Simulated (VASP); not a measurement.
# C3N4 (Pm-3m) in VASP: single point with PBE

Aim: the single point of C3N4 with PBE.

All numbers are computed with VASP 6.6.1; they aren't measurements. Logs are shortened: lines on timing, memory, paths and dates and some standing lists are left out, and cuts for length are marked.

### 1 The cell of the first run

Symmetry: Pm-3m, No. 221, cubic system. Conventional cell: a = 3.481 Å, b = 3.481 Å, c = 3.481 Å, α = 90.00°, β = 90.00°, γ = 90.00°. Within 2.3 Å of C (site symmetry 4/mmm) lie 6 N at 1.74 Å. N (site symmetry m-3m) has 6 C at 1.74 Å within 2.3 Å. N (site symmetry 4/mmm) has 4 C at 1.74 Å within 2.3 Å.

The cell was generated, and may not be a known phase.

### 2 Single point, PBE

The input, INCAR:

```
ALGO = Normal
EDIFF = 1E-6
ENCUT = 600
GGA = PE
GGA_COMPAT = F
ISIF = 2
ISMEAR = 0
LASPH = T
LCHARG = F
LREAL = F
LWAVE = F
NBANDS = 25
NELM = 120
PREC = Accurate
SIGMA = 0.1
```

The input, KPOINTS:

```
k-points
0
Gamma
  4 4 4
```

The input, POSCAR:

```
C3N4
1.0
    3.4810144177      0.0000000000      0.0000000000
    0.0000000000      3.4810144177      0.0000000000
    0.0000000000      0.0000000000      3.4810144177
C N
3 4
Direct
    0.5000000000      0.5000000000      0.0000000000
    0.0000000000      0.5000000000      0.5000000000
    0.5000000000      0.0000000000      0.5000000000
    0.5000000000      0.5000000000      0.5000000000
    0.5000000000      0.0000000000      0.0000000000
    0.0000000000      0.5000000000      0.0000000000
    0.0000000000      0.0000000000      0.5000000000
```

Potentials or basis: VASP PAW PBE potentials, release 64 (C, N).

Launch:

```sh
> cat potpaw_PBE.64/C/POTCAR potpaw_PBE.64/N/POTCAR > POTCAR
> mpirun -np 1 vasp_std > vasp.out
```

OUTCAR:

```text
EDIFF = 1E-6
   ENCUT = 600
   GGA = PE
   ISIF = 2
   ISMEAR = 0
   LASPH = T
   LREAL = F
   NELM = 120
   PREC = Accurate

 ion  position               nearest neighbor table
   1  0.500  0.500  0.000-   4 1.74   5 1.74   6 1.74   4 1.74   5 1.74   6 1.74
   2  0.000  0.500  0.500-   4 1.74   6 1.74   7 1.74   6 1.74   7 1.74   4 1.74
   3  0.500  0.000  0.500-   4 1.74   5 1.74   7 1.74   5 1.74   4 1.74   7 1.74
   4  0.500  0.500  0.500-   1 1.74   2 1.74   3 1.74   1 1.74   3 1.74   2 1.74
   5  0.500  0.000  0.000-   1 1.74   3 1.74   3 1.74   1 1.74
   6  0.000  0.500  0.000-   1 1.74   2 1.74   2 1.74   1 1.74
   7  0.000  0.000  0.500-   2 1.74   3 1.74   2 1.74   3 1.74

  LATTYP: Found a simple cubic cell.
 ALAT       =     3.4810144177

  Lattice vectors:

 A1 = (   3.4810144177,   0.0000000000,   0.0000000000)
 A2 = (   0.0000000000,   3.4810144177,   0.0000000000)
 A3 = (   0.0000000000,   0.0000000000,   3.4810144177)

Analysis of symmetry for initial positions (statically):
=====================================================================
 Subroutine PRICEL returns:
 Original cell was already a primitive cell.

 Routine SETGRP: Setting up the symmetry group for a
 simple cubic supercell.

 Subroutine GETGRP returns: Found 48 space group operations
 (whereof 48 operations were pure point group operations)
 out of a pool of 48 trial point group operations.

The static configuration has the point symmetry O_h .

Analysis of symmetry for dynamics (positions and initial velocities):
=====================================================================
 Subroutine PRICEL returns:
 Original cell was already a primitive cell.

 Routine SETGRP: Setting up the symmetry group for a
 simple cubic supercell.

 Subroutine GETGRP returns: Found 48 space group operations
 (whereof 48 operations were pure point group operations)
 out of a pool of 48 trial point group operations.

The dynamic configuration has the point symmetry O_h .

 Subroutine INISYM returns: Found 48 space group operations
 (whereof 48 operations are pure point group operations),
 and found     1 'primitive' translations

----------------------------------------------------------------------------------------

                                     Primitive cell

  volume of cell :      42.1811

  direct lattice vectors                    reciprocal lattice vectors
     3.481014418  0.000000000  0.000000000     0.287272582  0.000000000  0.000000000
     0.000000000  3.481014418  0.000000000     0.000000000  0.287272582  0.000000000
     0.000000000  0.000000000  3.481014418     0.000000000  0.000000000  0.287272582

  length of vectors
     3.481014418  3.481014418  3.481014418     0.287272582  0.287272582  0.287272582

  position of ions in fractional coordinates (direct lattice)
     0.500000000  0.500000000  0.000000000
     0.000000000  0.500000000  0.500000000
     0.500000000  0.000000000  0.500000000
     0.500000000  0.500000000  0.500000000
     0.500000000  0.000000000  0.000000000
     0.000000000  0.500000000  0.000000000
     0.000000000  0.000000000  0.500000000

  ion indices of the primitive-cell ions
   primitive index   ion index
                 1           1
                 2           2
                 3           3
                 4           4
                 5           5
                 6           6
                 7           7

----------------------------------------------------------------------------------------

 KPOINTS: k-points

Automatic generation of k-mesh.
 Grid dimensions read from file:
 generate k-points for:    4    4    4

 Generating k-lattice:

  Cartesian coordinates                     Fractional coordinates (reciprocal lattice)
     0.071818146  0.000000000  0.000000000     0.250000000  0.000000000  0.000000000
     0.000000000  0.071818146  0.000000000     0.000000000  0.250000000  0.000000000
     0.000000000  0.000000000  0.071818146     0.000000000  0.000000000  0.250000000

  Length of vectors
     0.071818146  0.071818146  0.071818146

  Shift w.r.t. Gamma in fractional coordinates (k-lattice)
     0.000000000  0.000000000  0.000000000

 Subroutine IBZKPT returns following result:
 ===========================================

 Found     10 irreducible k-points:

 Following reciprocal coordinates:
            Coordinates               Weight
  0.000000  0.000000  0.000000      1.000000
  0.250000  0.000000  0.000000      6.000000
  0.500000  0.000000  0.000000      3.000000
  0.250000  0.250000  0.000000     12.000000
  0.500000  0.250000  0.000000     12.000000
  0.500000  0.500000  0.000000      3.000000
  0.250000  0.250000  0.250000      8.000000
  0.500000  0.250000  0.250000     12.000000
  0.500000  0.500000  0.250000      6.000000
  0.500000  0.500000  0.500000      1.000000
   k-points           NKPTS =     10   k-points in BZ     NKDIM =     10   number of bands    NBANDS=     25
   number of dos      NEDOS =    301   number of ions     NIONS =      7
   total plane-waves  NPLWV =  21952
   dimension x,y,z NGX =    28 NGY =   28 NGZ =   28
   dimension x,y,z NGXF=    56 NGYF=   56 NGZF=   56
   ions per type =               3   4
   NGX,Y,Z   is equivalent  to a cutoff of  13.37, 13.37, 13.37 a.u.
   NGXF,Y,Z  is equivalent  to a cutoff of  26.74, 26.74, 26.74 a.u.
 SYSTEM =  unknown system
   PREC   = accura    normal or accurate (medium, high low for compatibility)
   ISTART =      0    job   : 0-new  1-cont  2-samecut
   ICHARG =      2    charge: 1-file 2-atom 10-const
   ISPIN  =      1    spin polarized calculation?
   LNONCOLLINEAR =      F non collinear calculations
   LSORBIT =      F    spin-orbit coupling
   LASPH  =      T    aspherical Exc in radial PAW
   ENCUT  =  600.0 eV  44.10 Ry    6.64 a.u.   6.95  6.95  6.95*2*pi/ulx,y,z
   NELM   =    120;   NELMIN=  2; NELMDL= -5     # of ELM steps
   EDIFF  = 0.1E-05   stopping-criterion for ELM
   LREAL  =      F    real-space projection
   EDIFFG = 0.1E-04   stopping-criterion for IOM
   NSW    =      0    number of steps for IOM
   IBRION =     -1    ionic relax: 0-MD 1-quasi-New 2-CG
   NFREE  =      0    steps in history (QN), initial steepest desc. (CG)
   ISIF   =      2    stress and relaxation
   ISYM   =      2    0-nonsym 1-usesym 2-fastsym
   POTIM  = 0.5000    time-step for ionic-motion
   TEBEG  =    0.0;   TEEND  =   0.0 temperature during run
   PSTRESS=    0.0 pullay stress
   NELECT =      32.0000    total number of electrons
   NUPDOWN=      -1.0000    fix difference up-down
   EMIN   =  10.00;   EMAX   =-10.00  energy-range for DOS
   EFERMI =   0.00;   METHOD = LEGACY
   ISMEAR =     0;   SIGMA  =   0.10  broadening in eV -4-tet -1-fermi 0-gaus
   EFERMI_NEDOS =   21; number of points for ismear=-14 and -15
   IALGO  =     38    algorithm
   IMIX   =      4    mixing-type and parameters
     AMIX     =   0.40;   BMIX     =  1.00
     AMIX_MAG =   1.60;   BMIX_MAG =  1.00
  volume/ion in A,a.u.               =       6.03        40.66
  Fermi-wavevector in a.u.,A,eV,Ry     =   1.493089  2.821529 30.331665  2.229314
  Thomas-Fermi vector in A             =   2.605534
   LORBIT       =      0    0 simple, 1 ext, 2 COOP (PROOUT), +10 PAW based schemes
   GGA     = PE    functional components
   LHFCALC =     F    Hartree Fock is set to
   AEXX    =    0.0000 exact exchange contribution
   IVDW    =     0    specifies the selected vdW correction
   LEPSILON=     F    determine dielectric tensor
   LRPA    =     F    only Hartree local field effects (RPA)
 non-spin polarized calculation
 Gauss-broadening in eV      SIGMA  =   0.10
  energy-cutoff  :      600.00
  volume of cell :       42.18
 maximum number of plane-waves:      1422
 NGX is ok and might be reduce to    28
   NGX = 13   NGY = 13   NGZ = 13

 number of electron      32.0000007 magnetization

 Free energy of the ion-electron system (eV)
  ---------------------------------------------------
  ext. energy  EPLUGINS =         0.00000000
  ---------------------------------------------------
  free energy    TOTEN  =       -41.19449175 eV

  energy without entropy =      -41.17555803  energy(sigma->0) =      -41.18502489

 E-fermi :   8.7657     XC(G=0): -13.4259

 val. band max:        8.7179513237   @ k =   0.2500   0.0000   0.0000
 cond. band min:       8.8394281381   @ k =   0.5000   0.5000   0.2500
 fundamental gap:      0.1214768143
 Fermi energy:         8.7656802358

 k-point     1 :       0.0000    0.0000    0.0000
  band No.  band energies     occupation
      1     -14.1508      2.00000
      2      -6.0709      2.00000
      3      -6.0709      2.00000
      4      -5.1252      2.00000
      5      -2.9466      2.00000
      6      -2.9466      2.00000
[... 17 lines left out ...]
     24      19.5531      0.00000
     25      19.5543      0.00000

 k-point     2 :       0.2500    0.0000    0.0000
  band No.  band energies     occupation
      1     -13.5796      2.00000
      2      -8.6075      2.00000
      3      -5.6949      2.00000
      4      -5.2995      2.00000
      5      -2.4408      2.00000
      6      -2.4408      2.00000
[... 17 lines left out ...]
     24      19.4995      0.00000
     25      19.6738      0.00000

 k-point     3 :       0.5000    0.0000    0.0000
  band No.  band energies     occupation
      1     -12.4114      2.00000
      2     -10.8638      2.00000
      3      -5.1460      2.00000
      4      -5.1437      2.00000
      5      -1.8727      2.00000
      6      -1.5830      2.00000
[... 17 lines left out ...]
     24      18.0549      0.00000
     25      19.5697      0.00000

 k-point     4 :       0.2500    0.2500    0.0000
  band No.  band energies     occupation
      1     -13.0119      2.00000
      2      -8.2348      2.00000
      3      -7.9992      2.00000
      4      -5.5906      2.00000
      5      -2.0417      2.00000
      6      -1.9251      2.00000
[... 17 lines left out ...]
     24      18.0185      0.00000
     25      19.3820      0.00000

 k-point     5 :       0.5000    0.2500    0.0000
  band No.  band energies     occupation
      1     -11.8445      2.00000
      2     -10.3478      2.00000
      3      -7.1549      2.00000
      4      -6.3095      2.00000
      5      -2.7308      2.00000
      6      -1.0158      2.00000
[... 17 lines left out ...]
     24      17.6023      0.00000
     25      18.3089      0.00000

 k-point     6 :       0.5000    0.5000    0.0000
  band No.  band energies     occupation
      1     -10.6376      2.00000
      2      -9.3429      2.00000
      3      -9.3429      2.00000
      4      -7.9142      2.00000
      5      -1.6238      2.00000
      6      -1.1738      2.00000
[... 17 lines left out ...]
     24      15.8826      0.00000
     25      17.1143      0.00000

 k-point     7 :       0.2500    0.2500    0.2500
  band No.  band energies     occupation
      1     -12.4496      2.00000
      2      -7.7040      2.00000
      3      -7.7040      2.00000
      4      -7.6699      2.00000
      5      -3.1210      2.00000
      6      -3.1210      2.00000
[... 17 lines left out ...]
     24      17.4629      0.00000
     25      17.4632      0.00000

 k-point     8 :       0.5000    0.2500    0.2500
  band No.  band energies     occupation
      1     -11.2941      2.00000
      2      -9.8315      2.00000
      3      -7.2772      2.00000
      4      -6.6334      2.00000
      5      -5.1598      2.00000
      6      -3.2972      2.00000
[... 17 lines left out ...]
     24      16.6467      0.00000
     25      17.1749      0.00000

 k-point     9 :       0.5000    0.5000    0.2500
  band No.  band energies     occupation
      1     -10.1755      2.00000
      2      -8.7827      2.00000
      3      -8.7827      2.00000
      4      -7.7506      2.00000
      5      -4.5270      2.00000
      6      -4.0583      2.00000
[... 17 lines left out ...]
     24      14.9398      0.00000
     25      15.6392      0.00000

 k-point    10 :       0.5000    0.5000    0.5000
  band No.  band energies     occupation
      1      -9.4523      2.00000
      2      -7.5723      2.00000
      3      -7.5723      2.00000
      4      -7.5723      2.00000
      5      -6.3333      2.00000
      6      -6.3333      2.00000
[... 17 lines left out ...]
     24      13.3431      0.00000
     25      13.8644      0.00000

------------------------ aborting loop because EDIFF is reached ----------------------------------------

  FORCE on cell =-STRESS in cart. coord.  units (eV):
  Direction    XX          YY          ZZ          XY          YZ          ZX
  --------------------------------------------------------------------------------------
  -------------------------------------------------------------------------------------
  Total       -0.1377141     -0.1377141     -0.1377141     -0.0000000     -0.0000000      0.0000000
  in kB       -5.2308415     -5.2308415     -5.2308415     -0.0000000     -0.0000000      0.0000000
  external PRESSURE =      -5.2308415 kB  Pullay stress =       0.0000000 kB

 VOLUME and BASIS-vectors are now :
 -----------------------------------------------------------------------------
  energy-cutoff  :      600.00
  volume of cell :       42.18
      direct lattice vectors                 reciprocal lattice vectors
     3.481014418  0.000000000  0.000000000     0.287272582  0.000000000  0.000000000
     0.000000000  3.481014418  0.000000000     0.000000000  0.287272582  0.000000000
     0.000000000  0.000000000  3.481014418     0.000000000  0.000000000  0.287272582

 POSITION                                       TOTAL-FORCE (eV/Angst)
 -----------------------------------------------------------------------------------
      1.74051      1.74051      0.00000         0.000000      0.000000      0.000000
      0.00000      1.74051      1.74051         0.000000      0.000000      0.000000
      1.74051      0.00000      1.74051         0.000000      0.000000      0.000000
      1.74051      1.74051      1.74051         0.000000      0.000000      0.000000
      1.74051      0.00000      0.00000         0.000000      0.000000      0.000000
      0.00000      1.74051      0.00000         0.000000      0.000000      0.000000
      0.00000      0.00000      1.74051         0.000000      0.000000      0.000000
 -----------------------------------------------------------------------------------
    total drift:                                0.000000      0.000000     -0.000000

  FREE ENERGIE OF THE ION-ELECTRON SYSTEM (eV)
  ---------------------------------------------------
  free  energy   TOTEN  =       -41.1944917457 eV

  energy  without entropy=      -41.1755580338  energy(sigma->0) =      -41.18502489
```

Wall time 16 s (1 thread of Intel Xeon 8481C, shared host); peak memory 0.15 GiB.

Results:

* Free energy: -41.1945 eV
* Pressure: -0.5 GPa
* Band gap on the k mesh: zero (bands 16 and 17 overlap by 1.92 eV)

Caveat: the k points lie up to 0.45 Å⁻¹ apart, too coarse for converged energies and pressures of a metal.

The gap in the log of VASP goes by the Fermi energy; the results here count the filled bands.